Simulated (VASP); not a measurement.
A run of VASP 6.6.1:

INCAR

```
SYSTEM = Mg5O
PREC = Accurate
ENCUT = 520
EDIFF = 1E-6
ISMEAR = 0
SIGMA = 0.1
LREAL = .FALSE.
LASPH = .TRUE.
NELM = 60
ALGO = Normal
ISIF = 2
LWAVE = .FALSE.
LCHARG = .FALSE.
GGA = PE
NBANDS = 17
```

KPOINTS

```
regular mesh
0
G
  12 12 6
  0 0 0
```

The input POSCAR:

```
Mg5O
1.0
    5.6669256294      0.0000000000      0.0000000000
   -2.8334628147      4.9077015564      0.0000000000
    0.0000000000      0.0000000000      6.7344222885
Mg O
5 1
Direct
    0.0000000000      0.0000000000      0.7130080162
    0.0000000000      0.0000000000      0.2869919838
    0.5000000000      0.0000000000      0.0000000000
    0.0000000000      0.5000000000      0.0000000000
    0.5000000000      0.5000000000      0.0000000000
    0.0000000000      0.0000000000      0.0000000000
```

Potentials or basis: VASP PAW PBE potentials, release 64 (Mg, O).

The run is started by

```console
$ cat potpaw_PBE.64/Mg/POTCAR potpaw_PBE.64/O/POTCAR > POTCAR
$ mpirun -np 1 vasp_std > vasp.out
```

Hardware: 1 thread of Intel(R) Xeon(R) 6975P-C (Granite Rapids), on a shared host.

**Question.** Estimate the wall time of this run.

**Answer.** Wall time 2 min on 1 thread of Intel(R) Xeon(R) 6975P-C (Granite Rapids) (shared host), peak memory 0.41 GiB. Counts: scf iterations 16, k points 76.
